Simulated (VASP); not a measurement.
# CdS5 (P-62m) in VASP: further runs, part 2 of 2

VASP 6.6.1. The steps go on from the part before.

## (4) Single point, PBE

This run uses another cell than the first one, of 37.63 Å³/atom.

Contents of INCAR:

```
ALGO = Normal ; EDIFF = 1E-6
ENCUT = 500 ; GGA = PE
GGA_COMPAT = False ; ISIF = 2
ISMEAR = 0 ; LASPH = True
LCHARG = False ; LREAL = False
LWAVE = False ; NBANDS = 30
NELM = 120 ; PREC = Accurate
SIGMA = 0.2
```

Contents of KPOINTS:

```
k-points
0
Gamma
  3 3 3
```

Contents of POSCAR:

```
CdS5
1.0
    7.2065187264      0.0000000000      0.0000000000
   -3.6032593632      6.2410282899      0.0000000000
    0.0000000000      0.0000000000      5.0198240254
Cd S
1 5
Direct
    0.0000000000      0.0000000000      0.5000000000
    0.3333333333      0.6666666667      0.5000000000
    0.6666666667      0.3333333333      0.5000000000
    0.3695683974      0.0000000000      0.5000000000
    0.0000000000      0.3695683974      0.5000000000
    0.6304316026      0.6304316026      0.5000000000
```

Potentials or basis: VASP PAW PBE potentials, release 64 (Cd, S).

Launch:

```console
> cat potpaw_PBE.64/Cd/POTCAR potpaw_PBE.64/S/POTCAR > POTCAR
> mpirun -np 1 vasp_std > vasp.out
```

OUTCAR:

```text
EDIFF = 1E-6
   ENCUT = 500
   GGA = PE
   ISIF = 2
   ISMEAR = 0
   LASPH = True
   LREAL = False
   NELM = 120
   PREC = Accurate

 ion  position               nearest neighbor table
   1  0.000  0.000  0.500-   5 2.66   6 2.66   4 2.66
   2  0.333  0.667  0.500-   4 2.28   5 2.28   6 2.28
   3  0.667  0.333  0.500-   5 2.28   4 2.28   6 2.28
   4  0.370  0.000  0.500-   2 2.28   3 2.28   1 2.66
   5  0.000  0.370  0.500-   3 2.28   2 2.28   1 2.66
   6  0.630  0.630  0.500-   3 2.28   2 2.28   1 2.66

  LATTYP: Found a hexagonal cell.
 ALAT       =     7.2065187264
 C/A-ratio  =     0.6965671243

  Lattice vectors:

 A1 = (   7.2065187264,   0.0000000000,   0.0000000000)
 A2 = (  -3.6032593632,   6.2410282899,   0.0000000000)
 A3 = (   0.0000000000,   0.0000000000,   5.0198240254)

Analysis of symmetry for initial positions (statically):
=====================================================================
 Subroutine PRICEL returns:
 Original cell was already a primitive cell.

 Routine SETGRP: Setting up the symmetry group for a
 hexagonal supercell.

 Subroutine GETGRP returns: Found 12 space group operations
 (whereof 12 operations were pure point group operations)
 out of a pool of 24 trial point group operations.

The static configuration has the point symmetry D_3h.

Analysis of symmetry for dynamics (positions and initial velocities):
=====================================================================
 Subroutine PRICEL returns:
 Original cell was already a primitive cell.

 Routine SETGRP: Setting up the symmetry group for a
 hexagonal supercell.

 Subroutine GETGRP returns: Found 12 space group operations
 (whereof 12 operations were pure point group operations)
[... 107 lines left out ...]
   EFERMI_NEDOS =   21; number of points for ismear=-14 and -15
   IALGO  =     38    algorithm
   IMIX   =      4    mixing-type and parameters
     AMIX     =   0.40;   BMIX     =  1.00
     AMIX_MAG =   1.60;   BMIX_MAG =  1.00
  volume/ion in A,a.u.               =      37.63       253.93
  Fermi-wavevector in a.u.,A,eV,Ry     =   0.934547  1.766038 11.883034  0.873378
  Thomas-Fermi vector in A             =   2.061363
   LORBIT       =      0    0 simple, 1 ext, 2 COOP (PROOUT), +10 PAW based schemes
   GGA     = PE    functional components
   LHFCALC =     F    Hartree Fock is set to
   AEXX    =    0.0000 exact exchange contribution
   IVDW    =     0    specifies the selected vdW correction
   LEPSILON=     F    determine dielectric tensor
   LRPA    =     F    only Hartree local field effects (RPA)
 non-spin polarized calculation
 Gauss-broadening in eV      SIGMA  =   0.20
  energy-cutoff  :      500.00
  volume of cell :      225.77
 maximum number of plane-waves:      5757
 NGX is ok and might be reduce to    54

 number of electron      42.0000011 magnetization

 Free energy of the ion-electron system (eV)
  ---------------------------------------------------
  ext. energy  EPLUGINS =         0.00000000
  ---------------------------------------------------
  free energy    TOTEN  =       -18.68299598 eV

  energy without entropy =      -18.59610281  energy(sigma->0) =      -18.63954939

 E-fermi :  -0.0689     XC(G=0):  -6.6794

 val. band max:       -0.1936567195   @ k =   0.3333   0.3333   0.0000
 cond. band min:      -0.0140494954   @ k =   0.0000   0.0000   0.0000
 fundamental gap:      0.1796072241
 Fermi energy:        -0.0688609885

 k-point     1 :       0.0000    0.0000    0.0000
  band No.  band energies     occupation
      1     -15.3371      2.00000
      2     -13.5118      2.00000
      3     -12.9774      2.00000
      4     -12.9774      2.00000
      5      -9.5192      2.00000
      6      -8.2073      2.00000
[... 187 lines left out ...]
     29       5.2867      0.00000
     30       6.5455      0.00000

------------------------ aborting loop because EDIFF is reached ----------------------------------------

  FORCE on cell =-STRESS in cart. coord.  units (eV):
  Direction    XX          YY          ZZ          XY          YZ          ZX
  --------------------------------------------------------------------------------------
  -------------------------------------------------------------------------------------
  Total       -0.1440020     -0.1440020     -0.0720290      0.0000000      0.0000000      0.0000000
  in kB       -1.0219016     -1.0219016     -0.5111492      0.0000000      0.0000000      0.0000000
  external PRESSURE =      -0.8516508 kB  Pullay stress =       0.0000000 kB

 VOLUME and BASIS-vectors are now :
 -----------------------------------------------------------------------------
  energy-cutoff  :      500.00
  volume of cell :      225.77
      direct lattice vectors                 reciprocal lattice vectors
     7.206518726  0.000000000  0.000000000     0.138763256  0.080115003  0.000000000
    -3.603259363  6.241028290  0.000000000     0.000000000  0.160230006  0.000000000
     0.000000000  0.000000000  5.019824025     0.000000000  0.000000000  0.199210171

 POSITION                                       TOTAL-FORCE (eV/Angst)
 -----------------------------------------------------------------------------------
      0.00000      0.00000      2.50991        -0.000000     -0.000000     -0.000000
     -0.00000      4.16069      2.50991        -0.000000      0.000000     -0.000000
      3.60326      2.08034      2.50991        -0.000000      0.000000     -0.000000
      2.66330      0.00000      2.50991         0.027042      0.000000      0.000000
     -1.33165      2.30649      2.50991        -0.013521      0.023419     -0.000000
      2.27161      3.93454      2.50991        -0.013521     -0.023419     -0.000000
 -----------------------------------------------------------------------------------
    total drift:                               -0.000000     -0.000000     -0.000001

  FREE ENERGIE OF THE ION-ELECTRON SYSTEM (eV)
  ---------------------------------------------------
  free  energy   TOTEN  =       -18.6829959804 eV

  energy  without entropy=      -18.5961028082  energy(sigma->0) =      -18.63954939
```

OSZICAR:

```text
N       E                     dE             d eps       ncg     rms          rms(c)
DAV:   1     0.265968003938E+03    0.26597E+03   -0.16838E+04   360   0.111E+03
DAV:   2     0.624292641573E+01   -0.25973E+03   -0.25288E+03   464   0.242E+02
DAV:   3    -0.188902561030E+02   -0.25133E+02   -0.24833E+02   448   0.746E+01
DAV:   4    -0.193997000992E+02   -0.50944E+00   -0.50738E+00   446   0.114E+01
DAV:   5    -0.194108127053E+02   -0.11113E-01   -0.11110E-01   450   0.176E+00    0.226E+01
DAV:   6    -0.187394986913E+02    0.67131E+00   -0.11495E+00   454   0.905E+00    0.150E+01
DAV:   7    -0.186904329007E+02    0.49066E-01   -0.47140E-01   446   0.331E+00    0.185E+00
DAV:   8    -0.186821349916E+02    0.82979E-02   -0.72452E-02   432   0.192E+00    0.640E-01
DAV:   9    -0.186823639987E+02   -0.22901E-03   -0.42403E-03   414   0.437E-01    0.210E-01
DAV:  10    -0.186827702544E+02   -0.40626E-03   -0.37106E-04   426   0.112E-01    0.582E-02
DAV:  11    -0.186829603287E+02   -0.19007E-03   -0.12765E-04   420   0.683E-02    0.162E-02
DAV:  12    -0.186829892358E+02   -0.28907E-04   -0.24723E-05   428   0.272E-02    0.107E-02
DAV:  13    -0.186829955994E+02   -0.63636E-05   -0.45303E-06   380   0.120E-02    0.387E-03
DAV:  14    -0.186829959804E+02   -0.38104E-06   -0.60332E-07   346   0.532E-03
   1 F= -.18682996E+02 E0= -.18639549E+02  d E =-.868932E-01
```

stdout:

```text
POSCAR found type information on POSCAR CdS
 POSCAR found :  2 types and       6 ions
 scaLAPACK will be used
 LDA part: xc-table for (Slater+PW92), standard interpolation
 POSCAR, INCAR and KPOINTS ok, starting setup
 FFT: planning ... GRIDC
 FFT: planning ... GRID_SOFT
 FFT: planning ... GRID
 WAVECAR not read
 entering main loop
```

Wall time 59 s (1 thread of Intel Xeon (Emerald Rapids), shared host); peak memory 0.33 GiB.

What came out:

```
Free energy            : -18.6830 eV
Pressure               : -0.1 GPa
Largest force          : 0.027 eV/Å
Band gap on the k mesh : zero (bands 21 and 22 overlap by 0.33 eV)
```

Forces on the atoms (eV/Å):
```
Cd   0.000  0.000  0.000
S    0.000  0.000  0.000
S    0.000  0.000  0.000
S    0.027  0.000  0.000
S   -0.014  0.023  0.000
S   -0.014 -0.023  0.000
```

Caveat: the k points lie up to 0.42 Å⁻¹ apart; semilocal functionals underestimate gaps, and a narrow one can read as zero.

## (5) The runs side by side

```tsv
cell	k mesh	gap on the mesh (eV)	pressure (GPa)	largest force (eV/Å)
a = 6.051, b = 6.051, c = 3.512 Å, angles 90.0, 90.0, 120.0°, 6 atoms, atomic positions A	4 × 4 × 3	none	-0.2	0.07
a = 6.177, b = 6.177, c = 8.545 Å, angles 90.0, 90.0, 120.0°, 6 atoms, atomic positions B	4 × 4 × 2	none	-0.1	0.13
a = 7.207, b = 7.207, c = 5.020 Å, angles 90.0, 90.0, 120.0°, 6 atoms, atomic positions C	3 × 3 × 3	none	-0.1	0.03
```

Alike in all rows: task single point; level PBE; potentials or basis VASP PAW PBE potentials, release 64 (Cd, S); no spin polarisation; cutoff (eV) 500; smearing gaussian 0.2 eV.

Caveats: all runs use coarse meshes; semilocal functionals underestimate gaps, and a narrow one can read as zero (at least some runs).

Absolute energies hang on the potentials; compare differences alone.

The gap in the log of VASP goes by the Fermi energy; the results here count the filled bands.